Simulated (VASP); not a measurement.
# CrSeS in VASP: further runs

The runs below take CrSeS through relaxation of cell and atoms, with PBEsol, LDA.

Program: VASP 6.6.1. These are calculated values, not measurements. Logs are shortened: lines on timing, memory, paths and dates and some standing lists are left out, and cuts for length are marked.

### Step 1. The cell of the first run

The cell holds a slab with vacuum, 3 atoms: a = 3.126 Å, b = 3.126 Å, c = 30.258 Å, α = 90.00°, β = 90.00°, γ = 120.00°.

### Step 2. Relaxation of cell and atoms, PBEsol

INCAR reads:

```
SYSTEM = CrSeS
PREC = Accurate
ENCUT = 500
EDIFF = 1E-7
ISMEAR = -1
SIGMA = 0.02
LREAL = .False.
LASPH = .True.
NELM = 120
ALGO = Normal
ISIF = 3
LWAVE = .False.
LCHARG = .False.
LDIPOL = .True.
IDIPOL = 3
DIPOL = 0.5 0.5 0.297
GGA = PS
IBRION = 2
NSW = 80
EDIFFG = -0.005
GGA_COMPAT = .False.
NELMIN = 4
NELMDL = -8
```

KPOINTS reads:

```
regular mesh
0
Gamma
  12 12 1
  0 0 0
```

POSCAR reads:

```
CrSeS
1.0
    3.1263625349      0.0000000000      0.0000000000
   -1.5631812675      2.7075093767      0.0000000000
    0.0000000000      0.0000000000     30.2576682784
Cr S Se
1 1 1
Direct
    0.3333333333      0.6666666667      0.2994968660
    0.6666666667      0.3333333333      0.3466627345
    0.6666666667      0.3333333333      0.2461761787
```

Potentials or basis: VASP PAW PBE potentials, release 64 (Cr_pv, S, Se).

Launch:

```
$ cat potpaw_PBE.64/Cr_pv/POTCAR potpaw_PBE.64/S/POTCAR potpaw_PBE.64/Se/POTCAR > POTCAR
$ mpirun -np 1 vasp_std > vasp.out
```

OUTCAR:

```text
SYSTEM = CrSeS
   PREC = Accurate
   ENCUT = 500
   EDIFF = 1E-7
   ISMEAR = -1
   LREAL = .False.
   LASPH = .True.
   NELM = 120
   ISIF = 3
   GGA = PS
   IBRION = 2
   NSW = 80
   EDIFFG = -0.005
   NELMIN = 4
   NELMDL = -8

 ion  position               nearest neighbor table
   1  0.333  0.667  0.299-   2 2.30   2 2.30   2 2.30   3 2.42   3 2.42   3 2.42
   2  0.667  0.333  0.347-   1 2.30   1 2.30   1 2.30
   3  0.667  0.333  0.246-   1 2.42   1 2.42   1 2.42

  LATTYP: Found a hexagonal cell.
 ALAT       =     3.1263625349
 C/A-ratio  =     9.6782340310

  Lattice vectors:

 A1 = (   3.1263625349,   0.0000000000,   0.0000000000)
 A2 = (  -1.5631812675,   2.7075093767,   0.0000000000)
 A3 = (   0.0000000000,   0.0000000000,  30.2576682784)

Analysis of symmetry for initial positions (statically):
=====================================================================
 Subroutine PRICEL returns:
 Original cell was already a primitive cell.

 Routine SETGRP: Setting up the symmetry group for a
 hexagonal supercell.

 Subroutine GETGRP returns: Found  6 space group operations
 (whereof  6 operations were pure point group operations)
 out of a pool of 24 trial point group operations.

The static configuration has the point symmetry C_3v.

Analysis of symmetry for dynamics (positions and initial velocities):
=====================================================================
 Subroutine PRICEL returns:
 Original cell was already a primitive cell.

 Routine SETGRP: Setting up the symmetry group for a
 hexagonal supercell.

 Subroutine GETGRP returns: Found  6 space group operations
 (whereof  6 operations were pure point group operations)
 out of a pool of 24 trial point group operations.

The dynamic configuration has the point symmetry C_3v.

 Subroutine INISYM returns: Found  6 space group operations
 (whereof  6 operations are pure point group operations),
 and found     1 'primitive' translations

----------------------------------------------------------------------------------------

                                     Primitive cell

  volume of cell :     256.1207

  direct lattice vectors                    reciprocal lattice vectors
     3.126362535  0.000000000  0.000000000     0.319860537  0.184671567  0.000000000
    -1.563181268  2.707509377  0.000000000     0.000000000  0.369343135  0.000000000
     0.000000000  0.000000000 30.257668278     0.000000000  0.000000000  0.033049473

  length of vectors
     3.126362535  3.126362535 30.257668278     0.369343135  0.369343135  0.033049473

  position of ions in fractional coordinates (direct lattice)
     0.333333333  0.666666667  0.299496866
     0.666666667  0.333333333  0.346662735
     0.666666667  0.333333333  0.246176179

  ion indices of the primitive-cell ions
   primitive index   ion index
                 1           1
                 2           2
                 3           3

----------------------------------------------------------------------------------------

 KPOINTS: regular mesh

Automatic generation of k-mesh.
 Grid dimensions read from file:
 generate k-points for:   12   12    1

 Generating k-lattice:

  Cartesian coordinates                     Fractional coordinates (reciprocal lattice)
     0.026655045  0.015389297  0.000000000     0.083333333 -0.000000000  0.000000000
     0.000000000  0.030778595  0.000000000     0.000000000  0.083333333  0.000000000
     0.000000000  0.000000000  0.033049473     0.000000000  0.000000000  1.000000000

  Length of vectors
     0.030778595  0.030778595  0.033049473

  Shift w.r.t. Gamma in fractional coordinates (k-lattice)
     0.000000000  0.000000000  0.000000000

 Subroutine IBZKPT returns following result:
[... 34 lines left out ...]
   PREC   = accura    normal or accurate (medium, high low for compatibility)
   ISTART =      0    job   : 0-new  1-cont  2-samecut
   ICHARG =      2    charge: 1-file 2-atom 10-const
   ISPIN  =      1    spin polarized calculation?
   LNONCOLLINEAR =      F non collinear calculations
   LSORBIT =      F    spin-orbit coupling
   LASPH  =      T    aspherical Exc in radial PAW
   ENCUT  =  500.0 eV  36.75 Ry    6.06 a.u.   5.70  5.70 55.17*2*pi/ulx,y,z
   NELM   =    120;   NELMIN=  4; NELMDL= -8     # of ELM steps
   EDIFF  = 0.1E-06   stopping-criterion for ELM
   LREAL  =      F    real-space projection
   EDIFFG = -.5E-02   stopping-criterion for IOM
   NSW    =     80    number of steps for IOM
   IBRION =      2    ionic relax: 0-MD 1-quasi-New 2-CG
   NFREE  =      1    steps in history (QN), initial steepest desc. (CG)
   ISIF   =      3    stress and relaxation
   ISYM   =      2    0-nonsym 1-usesym 2-fastsym
   POTIM  = 0.5000    time-step for ionic-motion
   TEBEG  =    0.0;   TEEND  =   0.0 temperature during run
   PSTRESS=    0.0 pullay stress
   NELECT =      24.0000    total number of electrons
   NUPDOWN=      -1.0000    fix difference up-down
   EMIN   =  10.00;   EMAX   =-10.00  energy-range for DOS
   EFERMI =   0.00;   METHOD = LEGACY
   ISMEAR =    -1;   SIGMA  =   0.02  broadening in eV -4-tet -1-fermi 0-gaus
   EFERMI_NEDOS =   21; number of points for ismear=-14 and -15
   IALGO  =     38    algorithm
   IMIX   =      4    mixing-type and parameters
     AMIX     =   0.40;   BMIX     =  1.00
     AMIX_MAG =   1.60;   BMIX_MAG =  1.00
  volume/ion in A,a.u.               =      85.37       576.13
  Fermi-wavevector in a.u.,A,eV,Ry     =   0.743584  1.405171  7.522905  0.552918
  Thomas-Fermi vector in A             =   1.838735
   LORBIT       =      0    0 simple, 1 ext, 2 COOP (PROOUT), +10 PAW based schemes
   GGA     = PS    functional components
   LHFCALC =     F    Hartree Fock is set to
   AEXX    =    0.0000 exact exchange contribution
   IVDW    =     0    specifies the selected vdW correction
   LEPSILON=     F    determine dielectric tensor
   LRPA    =     F    only Hartree local field effects (RPA)
 conjugate gradient relaxation of ions
 non-spin polarized calculation
  energy-cutoff  :      500.00
  volume of cell :      256.12
 maximum number of plane-waves:      6528
 NGX is ok and might be reduce to    24
   NGX = 11   NGY = 11   NGZ =111

--------------------------------------- Ionic step        1  -------------------------------------------

 number of electron      23.9999990 magnetization

 Free energy of the ion-electron system (eV)
  ---------------------------------------------------
  ext. energy  EPLUGINS =         0.00000000
  ---------------------------------------------------
  free energy    TOTEN  =       -20.31769449 eV

  energy without entropy =      -20.31769449  energy(sigma->0) =      -20.31769449

------------------------ aborting loop because EDIFF is reached ----------------------------------------

  FORCE on cell =-STRESS in cart. coord.  units (eV):
  Direction    XX          YY          ZZ          XY          YZ          ZX
  --------------------------------------------------------------------------------------
  -------------------------------------------------------------------------------------
  Total       -1.6539633     -1.6539633     -1.1568573      0.0000000      0.0000000     -0.0000000
  in kB      -10.3464577    -10.3464577     -7.2367841      0.0000000      0.0000000     -0.0000000
  external PRESSURE =      -9.3098998 kB  Pullay stress =       0.0000000 kB
[... 92 lines left out ...]
  FREE ENERGIE OF THE ION-ELECTRON SYSTEM (eV)
  ---------------------------------------------------
  free  energy   TOTEN  =       -20.3461955541 eV

  energy  without entropy=      -20.3461955540  energy(sigma->0) =      -20.34619555

[... ionic steps 4 to 7 ...]

--------------------------------------- Ionic step        8  -------------------------------------------

 number of electron      24.0000004 magnetization

------------------------ aborting loop because EDIFF is reached ----------------------------------------
[... 32 lines left out ...]
--------------------------------------- Ionic step        9  -------------------------------------------

 number of electron      24.0000004 magnetization

 dipolmoment           0.000000      0.000000      0.036055 electrons x Angstroem

------------------------ aborting loop because EDIFF is reached ----------------------------------------

  FORCE on cell =-STRESS in cart. coord.  units (eV):
  Direction    XX          YY          ZZ          XY          YZ          ZX
  --------------------------------------------------------------------------------------
  -------------------------------------------------------------------------------------
  Total       -0.0097553     -0.0097553     -0.0206438      0.0000000      0.0000000     -0.0000000
  in kB       -0.0634013     -0.0634013     -0.1341671      0.0000000      0.0000000     -0.0000000
  external PRESSURE =      -0.0869899 kB  Pullay stress =       0.0000000 kB
[... 24 lines left out ...]
--------------------------------------- Ionic step       10  -------------------------------------------

 number of electron      24.0000004 magnetization

 dipolmoment          -0.000000      0.000000      0.036035 electrons x Angstroem

 Free energy of the ion-electron system (eV)
  ---------------------------------------------------
  ext. energy  EPLUGINS =         0.00000000
  ---------------------------------------------------
  free energy    TOTEN  =       -20.34995044 eV

  energy without entropy =      -20.34995044  energy(sigma->0) =      -20.34995044

 E-fermi :  -2.6354     XC(G=0):  -2.5932

 val. band max:       -3.1616744977   @ k =   0.3333   0.3333   0.0000
 cond. band min:      -2.2238073313   @ k =   0.3333   0.3333   0.0000
 fundamental gap:      0.9378671664
 Fermi energy:        -2.6353891620

 k-point     1 :       0.0000    0.0000    0.0000
  band No.  band energies     occupation
      1     -45.9444      2.00000
      2     -45.8335      2.00000
      3     -45.8335      2.00000
      4     -18.2552      2.00000
      5     -16.7417      2.00000
      6      -8.9514      2.00000
[... 340 lines left out ...]
      5     -14.7293      2.00000
      6      -8.2763      2.00000
[... 8 lines left out ...]
     15      -0.9790      0.00000
     16       0.4809      0.00000

------------------------ aborting loop because EDIFF is reached ----------------------------------------

 vacuum level on the upper side and lower side of the slab       (xc-potential included)         0.371        -0.409

  FORCE on cell =-STRESS in cart. coord.  units (eV):
  Direction    XX          YY          ZZ          XY          YZ          ZX
  --------------------------------------------------------------------------------------
  -------------------------------------------------------------------------------------
  Total       -0.0028016     -0.0028016     -0.0115449      0.0000000     -0.0000000      0.0000000
  in kB       -0.0182113     -0.0182113     -0.0750445      0.0000000     -0.0000000      0.0000000
  external PRESSURE =      -0.0371557 kB  Pullay stress =       0.0000000 kB
[... 18 lines left out ...]
  FREE ENERGIE OF THE ION-ELECTRON SYSTEM (eV)
  ---------------------------------------------------
  free  energy   TOTEN  =       -20.3499504414 eV

  energy  without entropy=      -20.3499504414  energy(sigma->0) =      -20.34995044

 reached required accuracy - stopping structural energy minimisation

 vacuum level on the upper side and lower side of the slab         2.799         2.002
```

It took 7.3 min on 1 thread of Intel Xeon 6975P-C (Granite Rapids), shared host; peak memory 0.43 GiB.

Results:

```yaml
Free_energy: -20.3500 eV
Relaxed_cell: a = 3.072 Å, b = 3.072 Å, c = 30.165 Å, α = 90.00°, β = 90.00°, γ = 120.00°
Space_group_after_relaxing_to_0.1_Å: P3m1 (No. 156)
Energy_gained_by_relaxing: 10.8 meV/atom
Ionic_steps: 10
Largest_force_after_relaxing: 0.003 eV/Å
Band_gap_on_the_k_mesh: 0.94 eV
```

Forces in eV/Å, atoms in the order of the input:
```
Cr   0.000  0.000  0.000
S    0.000  0.000  0.003
Se   0.000  0.000 -0.003
```

Step by step:
| step | energy change (eV) | largest force (eV/Å) | pressure (GPa) | volume (Å³) |
| --- | --- | --- | --- | --- |
| 1 | 0.0000 | 0.3735 | -0.93 | 256.12 |
| 2 | 0.0166 | 0.9286 | 1.31 | 238.16 |
| 3 | -0.0285 | 0.1703 | -0.02 | 247.91 |
| 4 | -0.0322 | 0.0322 | -0.01 | 246.53 |
| 5 | -0.0322 | 0.0312 | -0.01 | 246.56 |
| 6 | -0.0322 | 0.0196 | 0.01 | 246.39 |
| 7 | -0.0323 | 0.0056 | 0.00 | 246.45 |
| 8 | -0.0323 | 0.0056 | 0.00 | 246.46 |
| 9 | -0.0323 | 0.0037 | -0.01 | 246.52 |
| 10 | -0.0323 | 0.0032 | 0.00 | 246.48 |

Final structure:
```xyz
3
Lattice="3.0717 0.0000 0.0000 -1.5358 2.6602 0.0000 0.0000 0.0000 30.1646" Properties=species:S:1:pos:R:3 pbc="T T T"
Cr    0.0000    1.7734    9.0340
S     1.5358    0.8867   10.4551
Se    1.5358    0.8867    7.4279
```

Levels at points of the mesh, in eV from the valence-band top:
```
           k point  band 8  band 9  band 10  band 11  band 12  band 13  band 14  band 15  band 16
(0.00, 0.00, 0.00)   -1.93   -1.93    -0.88    -0.88    -0.07     2.93     2.93     3.39     3.39
(0.50, 0.00, 0.00)   -3.80   -2.51    -1.70    -0.71    -0.65     1.21     1.47     3.16     3.45
```

Caveat: the PAW data sets were made with another functional, which shifts forces and pressure a little. Spin polarisation is off, so any magnetic state and its effect on volume and gap are missing.

### Step 3. Relaxation of cell and atoms, LDA

INCAR reads:

```
SYSTEM = CrSeS
PREC     = Accurate       ! precision mode
ENCUT    = 500            ! plane-wave cutoff, eV
EDIFF    = 1E-7           ! SCF threshold, eV
ISMEAR   = -1             ! smearing method
SIGMA    = 0.02           ! smearing width, eV
LREAL    = .FALSE.        ! projectors in reciprocal space
LASPH    = .TRUE.         ! aspherical terms in the spheres
NELM     = 120            ! most SCF steps
ALGO     = Normal         ! electronic algorithm
ISIF     = 3              ! what is computed and relaxed
LWAVE    = .FALSE.        ! write WAVECAR
LCHARG   = .FALSE.        ! write CHGCAR
LDIPOL   = .TRUE.       
IDIPOL   = 3            
DIPOL    = 0.5 0.5 0.297
GGA      = CA             ! functional
IBRION   = 2              ! ionic algorithm
NSW      = 80             ! ionic steps
EDIFFG   = -0.005         ! ionic threshold
GGA_COMPAT= .FALSE.      
NELMIN   = 4            
NELMDL   = -8
```

KPOINTS reads:

```
regular mesh
0
G
  12 12 1
  0 0 0
```

POSCAR is that of step 2.

Potentials or basis: VASP PAW LDA potentials, release 64 (Cr_pv, S, Se).

Launch:

```
$ cat potpaw_LDA.64/Cr_pv/POTCAR potpaw_LDA.64/S/POTCAR potpaw_LDA.64/Se/POTCAR > POTCAR
$ mpirun -np 1 vasp_std > vasp.out
```

Run time: 6.7 min. Hardware: 1 thread of Intel Xeon 6975P-C (Granite Rapids), shared host; peak memory 0.35 GiB.

Results (log left out):

| Item | Value |
| --- | --- |
| Free energy | -21.3288 eV |
| Relaxed cell | a = 3.044 Å, b = 3.044 Å, c = 30.047 Å, α = 90.00°, β = 90.00°, γ = 120.00° |
| Space group after relaxing (to 0.1 Å) | P3m1 (No. 156) |
| Energy gained by relaxing | 26.8 meV/atom |
| Ionic steps | 12 |
| Band gap on the k mesh | 0.98 eV |

Step by step:
```tsv
step	energy change (eV)	largest force (eV/Å)	pressure (GPa)	volume (Å³)
1	0.0000	0.6517	-1.50	256.12
2	0.0663	1.6894	2.49	227.66
3	-0.0726	0.2301	-0.07	243.54
4	-0.0726	0.2501	-0.04	243.29
5	-0.0803	0.0526	0.01	241.19
6	-0.0803	0.0496	0.01	241.26
7	-0.0803	0.0479	0.01	241.30
8	-0.0803	0.0337	-0.01	241.43
9	-0.0803	0.0054	-0.01	241.37
10	-0.0803	0.0103	0.00	241.23
11	-0.0803	0.0110	0.00	241.21
12	-0.0803	0.0015	0.00	241.17
```

Final structure:
```
Cr S Se
1.0
     3.04433    0.00000    0.00000
    -1.52216    2.63646    0.00000
     0.00000    0.00000   30.04743
Cr S Se
1 1 1
Direct
  0.33333 0.66667 0.29949
  0.66667 0.33333 0.34653
  0.66667 0.33333 0.24632
```

Levels at points of the mesh, in eV from the valence-band top:
```tsv
k point	band 8	band 9	band 10	band 11	band 12	band 13	band 14	band 15	band 16
(0.00, 0.00, 0.00)	-1.95	-1.95	-0.89	-0.89	-0.10	3.05	3.05	3.52	3.52
(0.50, 0.00, 0.00)	-3.81	-2.54	-1.71	-0.72	-0.59	1.26	1.53	3.24	3.56
```

Spin polarisation is off, so any magnetic state and its effect on volume and gap are missing.
